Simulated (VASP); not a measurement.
# HfB2 (P4/mmm) in VASP: single point with PBE

Aim: the single point of HfB2 with PBE.

All numbers are computed with VASP 6.6.1; they aren't measurements. Logs are shortened: lines on timing, memory, paths and dates and some standing lists are left out, and cuts for length are marked.

### Step 1. The cell of the first run

The structure is tetragonal, space group P4/mmm (No. 123). Conventional cell: a = 4.977 Å, b = 4.977 Å, c = 4.128 Å, α = 90.00°, β = 90.00°, γ = 90.00°. Within 3.1 Å of Hf (site symmetry 4/mmm) lie 4 B at 2.31 Å. Hf (site symmetry 4/mmm) has 8 B at 2.39 Å within 3.2 Å. B (site symmetry m2m) has 3 B at 1.71 to 2.41 Å and 3 Hf at 2.31 to 2.39 Å within 2.5 Å.

### Step 2. Single point, PBE

INCAR

```
SYSTEM = HfB2
ALGO = Normal
EDIFF = 1E-6
ENCUT = 500
GGA = PE
GGA_COMPAT = .False.
ISIF = 2
ISMEAR = 0
LASPH = .True.
LCHARG = .False.
LREAL = .False.
LWAVE = .False.
NBANDS = 44
NELM = 120
PREC = Accurate
SIGMA = 0.2
```

KPOINTS

```
k-points
0
Gamma
  4 4 4
  0 0 0
```

POSCAR

```
HfB2
1.0
    4.9766111562      0.0000000000      0.0000000000
    0.0000000000      4.9766111562      0.0000000000
    0.0000000000      0.0000000000      8.2550200849
Hf B
4 8
Direct
    0.5000000000      0.5000000000      0.2500000000
    0.5000000000      0.5000000000      0.7500000000
    1.0000000000      1.0000000000      0.5000000000
    0.0000000000      0.0000000000      0.0000000000
    0.1713613700      0.1713613700      0.2500000000
    0.1713613700      0.1713613700      0.7500000000
    0.8286386300      0.8286386300      0.2500000000
    0.8286386300      0.8286386300      0.7500000000
    0.8286386300      0.1713613700      0.2500000000
    0.8286386300      0.1713613700      0.7500000000
    0.1713613700      0.8286386300      0.2500000000
    0.1713613700      0.8286386300      0.7500000000
```

Potentials or basis: VASP PAW PBE potentials, release 64 (Hf_pv, B).

On the command line:

```console
cat potpaw_PBE.64/Hf_pv/POTCAR potpaw_PBE.64/B/POTCAR > POTCAR
mpirun -np 1 vasp_std > vasp.out
```

OUTCAR:

```text
SYSTEM = HfB2
   EDIFF = 1E-6
   ENCUT = 500
   GGA = PE
   ISIF = 2
   ISMEAR = 0
   LASPH = .True.
   LREAL = .False.
   NELM = 120
   PREC = Accurate

 ion  position               nearest neighbor table
   1  0.500  0.500  0.250-   5 2.31   7 2.31   9 2.31  11 2.31
   2  0.500  0.500  0.750-   6 2.31   8 2.31  10 2.31  12 2.31
   3  0.000  0.000  0.500-   5 2.39   6 2.39   7 2.39   8 2.39   9 2.39  10 2.39  11 2.39  12 2.39

   4  0.000  0.000  0.000-   5 2.39   6 2.39   7 2.39   8 2.39   9 2.39  10 2.39  11 2.39  12 2.39

   5  0.171  0.171  0.250-   9 1.71  11 1.71   1 2.31   3 2.39   4 2.39
   6  0.171  0.171  0.750-  10 1.71  12 1.71   2 2.31   3 2.39   4 2.39
   7  0.829  0.829  0.250-   9 1.71  11 1.71   1 2.31   3 2.39   4 2.39
   8  0.829  0.829  0.750-  10 1.71  12 1.71   2 2.31   3 2.39   4 2.39
   9  0.829  0.171  0.250-   5 1.71   7 1.71   1 2.31   3 2.39   4 2.39
  10  0.829  0.171  0.750-   6 1.71   8 1.71   2 2.31   3 2.39   4 2.39
  11  0.171  0.829  0.250-   5 1.71   7 1.71   1 2.31   3 2.39   4 2.39
  12  0.171  0.829  0.750-   6 1.71   8 1.71   2 2.31   3 2.39   4 2.39

  LATTYP: Found a simple tetragonal cell.
 ALAT       =     4.9766111562
 C/A-ratio  =     1.6587633283

  Lattice vectors:

 A1 = (   4.9766111562,   0.0000000000,   0.0000000000)
 A2 = (   0.0000000000,   4.9766111562,   0.0000000000)
 A3 = (   0.0000000000,   0.0000000000,   8.2550200849)

Analysis of symmetry for initial positions (statically):
=====================================================================
 Subroutine PRICEL returns following result:

  LATTYP: Found a simple tetragonal cell.
 ALAT       =     4.9766111562
 C/A-ratio  =     0.8293816641

  Lattice vectors:

 A1 = (   4.9766111562,   0.0000000000,   0.0000000000)
 A2 = (   0.0000000000,   4.9766111562,   0.0000000000)
 A3 = (   0.0000000000,   0.0000000000,   4.1275100424)

   2 primitive cells build up your supercell.

 Routine SETGRP: Setting up the symmetry group for a
 simple tetragonal supercell.

 Subroutine GETGRP returns: Found 16 space group operations
 (whereof 16 operations were pure point group operations)
 out of a pool of 16 trial point group operations.

The static configuration has the point symmetry D_4h.

Analysis of symmetry for dynamics (positions and initial velocities):
=====================================================================
 Subroutine PRICEL returns following result:

  LATTYP: Found a simple tetragonal cell.
 ALAT       =     4.9766111562
 C/A-ratio  =     0.8293816641

  Lattice vectors:

 A1 = (   4.9766111562,   0.0000000000,   0.0000000000)
 A2 = (   0.0000000000,   4.9766111562,   0.0000000000)
 A3 = (   0.0000000000,   0.0000000000,   4.1275100424)

   2 primitive cells build up your supercell.

 Routine SETGRP: Setting up the symmetry group for a
 simple tetragonal supercell.

 Subroutine GETGRP returns: Found 16 space group operations
 (whereof 16 operations were pure point group operations)
 out of a pool of 16 trial point group operations.

The dynamic configuration has the point symmetry D_4h.

 Subroutine INISYM returns: Found 16 space group operations
 (whereof 16 operations are pure point group operations),
 and found     2 'primitive' translations

----------------------------------------------------------------------------------------

                                     Primitive cell

  volume of cell :     102.2246

  direct lattice vectors                    reciprocal lattice vectors
     4.976611156  0.000000000  0.000000000     0.200939951  0.000000000  0.000000000
     0.000000000  4.976611156  0.000000000     0.000000000  0.200939951  0.000000000
     0.000000000  0.000000000  4.127510042     0.000000000  0.000000000  0.242276818

  length of vectors
     4.976611156  4.976611156  4.127510042     0.200939951  0.200939951  0.242276818

  position of ions in fractional coordinates (direct lattice)
     0.500000000  0.500000000  0.500000000
     0.000000000  0.000000000  0.000000000
     0.171361370  0.171361370  0.500000000
     0.828638630  0.828638630  0.500000000
     0.828638630  0.171361370  0.500000000
     0.171361370  0.828638630  0.500000000

  ion indices of the primitive-cell ions
   primitive index   ion index
                 1           1
                 2           3
                 3           5
                 4           7
                 5           9
                 6          11

----------------------------------------------------------------------------------------

 KPOINTS: k-points

Automatic generation of k-mesh.
 Grid dimensions read from file:
 generate k-points for:    4    4    4

 Generating k-lattice:

  Cartesian coordinates                     Fractional coordinates (reciprocal lattice)
     0.050234988  0.000000000  0.000000000     0.250000000  0.000000000  0.000000000
     0.000000000  0.050234988  0.000000000     0.000000000  0.250000000  0.000000000
     0.000000000  0.000000000  0.030284602     0.000000000  0.000000000  0.250000000

  Length of vectors
     0.050234988  0.050234988  0.030284602

  Shift w.r.t. Gamma in fractional coordinates (k-lattice)
     0.000000000  0.000000000  0.000000000

 Subroutine IBZKPT returns following result:
 ===========================================

 Found     18 irreducible k-points:

 Following reciprocal coordinates:
            Coordinates               Weight
  0.000000  0.000000  0.000000      1.000000
  0.250000  0.000000  0.000000      4.000000
  0.500000  0.000000  0.000000      2.000000
  0.250000  0.250000  0.000000      4.000000
  0.500000  0.250000  0.000000      4.000000
  0.500000  0.500000  0.000000      1.000000
[... 10 lines left out ...]
  0.500000  0.250000  0.500000      4.000000
  0.500000  0.500000  0.500000      1.000000
   k-points           NKPTS =     18   k-points in BZ     NKDIM =     18   number of bands    NBANDS=     44
   number of dos      NEDOS =    301   number of ions     NIONS =     12
   total plane-waves  NPLWV =  77760
   dimension x,y,z NGX =    36 NGY =   36 NGZ =   60
   dimension x,y,z NGXF=    72 NGYF=   72 NGZF=  120
   ions per type =               4   8
   NGX,Y,Z   is equivalent  to a cutoff of  12.03, 12.03, 12.08 a.u.
   NGXF,Y,Z  is equivalent  to a cutoff of  24.05, 24.05, 24.17 a.u.
 SYSTEM =  HfB2
   PREC   = accura    normal or accurate (medium, high low for compatibility)
   ISTART =      0    job   : 0-new  1-cont  2-samecut
   ICHARG =      2    charge: 1-file 2-atom 10-const
   ISPIN  =      1    spin polarized calculation?
   LNONCOLLINEAR =      F non collinear calculations
   LSORBIT =      F    spin-orbit coupling
   LASPH  =      T    aspherical Exc in radial PAW
   ENCUT  =  500.0 eV  36.75 Ry    6.06 a.u.   9.07  9.07 15.05*2*pi/ulx,y,z
   NELM   =    120;   NELMIN=  2; NELMDL= -5     # of ELM steps
   EDIFF  = 0.1E-05   stopping-criterion for ELM
   LREAL  =      F    real-space projection
   EDIFFG = 0.1E-04   stopping-criterion for IOM
   NSW    =      0    number of steps for IOM
   IBRION =     -1    ionic relax: 0-MD 1-quasi-New 2-CG
   NFREE  =      0    steps in history (QN), initial steepest desc. (CG)
   ISIF   =      2    stress and relaxation
   ISYM   =      2    0-nonsym 1-usesym 2-fastsym
   POTIM  = 0.5000    time-step for ionic-motion
   TEBEG  =    0.0;   TEEND  =   0.0 temperature during run
   PSTRESS=    0.0 pullay stress
   NELECT =      64.0000    total number of electrons
   NUPDOWN=      -1.0000    fix difference up-down
   EMIN   =  10.00;   EMAX   =-10.00  energy-range for DOS
   EFERMI =   0.00;   METHOD = LEGACY
   ISMEAR =     0;   SIGMA  =   0.20  broadening in eV -4-tet -1-fermi 0-gaus
   EFERMI_NEDOS =   21; number of points for ismear=-14 and -15
   IALGO  =     38    algorithm
   IMIX   =      4    mixing-type and parameters
     AMIX     =   0.40;   BMIX     =  1.00
     AMIX_MAG =   1.60;   BMIX_MAG =  1.00
  volume/ion in A,a.u.               =      17.04       114.97
  Fermi-wavevector in a.u.,A,eV,Ry     =   1.111577  2.100576 16.811412  1.235604
  Thomas-Fermi vector in A             =   2.248142
   LORBIT       =      0    0 simple, 1 ext, 2 COOP (PROOUT), +10 PAW based schemes
   GGA     = PE    functional components
   LHFCALC =     F    Hartree Fock is set to
   AEXX    =    0.0000 exact exchange contribution
   IVDW    =     0    specifies the selected vdW correction
   LEPSILON=     F    determine dielectric tensor
   LRPA    =     F    only Hartree local field effects (RPA)
 non-spin polarized calculation
 Gauss-broadening in eV      SIGMA  =   0.20
  energy-cutoff  :      500.00
  volume of cell :      204.45
 maximum number of plane-waves:      5224
   NGX = 19   NGY = 19   NGZ = 31

 number of electron      63.9999996 magnetization

 Free energy of the ion-electron system (eV)
  ---------------------------------------------------
  ext. energy  EPLUGINS =         0.00000000
  ---------------------------------------------------
  free energy    TOTEN  =       -83.86484426 eV

  energy without entropy =      -83.71014039  energy(sigma->0) =      -83.78749232

 E-fermi :   2.4592     XC(G=0):  -9.6688

 val. band max:        2.4560644713   @ k =   0.5000   0.0000   0.0000
 cond. band min:       2.4931556243   @ k =   0.2500   0.0000   0.2500
 fundamental gap:      0.0370911531
 Fermi energy:         2.4592045329

 k-point     1 :       0.0000    0.0000    0.0000
  band No.  band energies     occupation
      1     -28.5957      2.00000
      2     -28.5758      2.00000
      3     -28.4262      2.00000
      4     -28.4262      2.00000
      5     -28.4219      2.00000
      6     -28.4219      2.00000
[... 36 lines left out ...]
     43       5.2536      0.00000
     44       5.6722      0.00000
[... 758 lines left out ...]
      4     -28.4272      2.00000
      5     -28.4272      2.00000
      6     -28.4272      2.00000
[... 36 lines left out ...]
     43       5.2647      0.00000
     44       5.2647      0.00000

------------------------ aborting loop because EDIFF is reached ----------------------------------------

  FORCE on cell =-STRESS in cart. coord.  units (eV):
  Direction    XX          YY          ZZ          XY          YZ          ZX
  --------------------------------------------------------------------------------------
  -------------------------------------------------------------------------------------
  Total       -0.1228721     -0.1228721      0.0748427      0.0000000     -0.0000000      0.0000000
  in kB       -0.9628938     -0.9628938      0.5865090      0.0000000     -0.0000000      0.0000000
  external PRESSURE =      -0.4464262 kB  Pullay stress =       0.0000000 kB

 VOLUME and BASIS-vectors are now :
 -----------------------------------------------------------------------------
  energy-cutoff  :      500.00
  volume of cell :      204.45
      direct lattice vectors                 reciprocal lattice vectors
     4.976611156  0.000000000  0.000000000     0.200939951  0.000000000  0.000000000
     0.000000000  4.976611156  0.000000000     0.000000000  0.200939951  0.000000000
     0.000000000  0.000000000  8.255020085     0.000000000  0.000000000  0.121138409

 POSITION                                       TOTAL-FORCE (eV/Angst)
 -----------------------------------------------------------------------------------
      2.48831      2.48831      2.06376        -0.000000     -0.000000     -0.000000
      2.48831      2.48831      6.19127        -0.000000     -0.000000      0.000000
      0.00000      0.00000      4.12751        -0.000000     -0.000000      0.000000
      0.00000      0.00000      0.00000        -0.000000     -0.000000      0.000000
      0.85280      0.85280      2.06376        -0.017275     -0.017275      0.000000
      0.85280      0.85280      6.19127        -0.017275     -0.017275      0.000000
      4.12381      4.12381      2.06376         0.017275      0.017275      0.000000
      4.12381      4.12381      6.19127         0.017275      0.017275     -0.000000
      4.12381      0.85280      2.06376         0.017275     -0.017275      0.000000
      4.12381      0.85280      6.19127         0.017275     -0.017275     -0.000000
      0.85280      4.12381      2.06376        -0.017275      0.017275      0.000000
      0.85280      4.12381      6.19127        -0.017275      0.017275     -0.000000
 -----------------------------------------------------------------------------------
    total drift:                                0.000000      0.000000      0.000000

  FREE ENERGIE OF THE ION-ELECTRON SYSTEM (eV)
  ---------------------------------------------------
  free  energy   TOTEN  =       -83.8648442562 eV

  energy  without entropy=      -83.7101403888  energy(sigma->0) =      -83.78749232
```

Run time: 4.4 min. Hardware: 1 thread of Intel Xeon (Emerald Rapids), shared host; peak memory 0.32 GiB.

Results:

| Property | Result |
| --- | --- |
| Free energy | -83.8648 eV |
| Pressure | 0.0 GPa |
| Largest force | 0.024 eV/Å |
| Band gap on the k mesh | zero (bands 32 and 33 overlap by 0.87 eV) |

Forces in eV/Å, atoms in the order of the input:
```
Hf   0.000  0.000  0.000
Hf   0.000  0.000  0.000
Hf   0.000  0.000  0.000
Hf   0.000  0.000  0.000
B   -0.017 -0.017  0.000
B   -0.017 -0.017  0.000
B    0.017  0.017  0.000
B    0.017  0.017  0.000
B    0.017 -0.017  0.000
B    0.017 -0.017  0.000
B   -0.017  0.017  0.000
B   -0.017  0.017  0.000
```

Caveat: spin-orbit coupling is left out, which moves the levels of the heavy elements.

The gap in the log of VASP goes by the Fermi energy; the results here count the filled bands.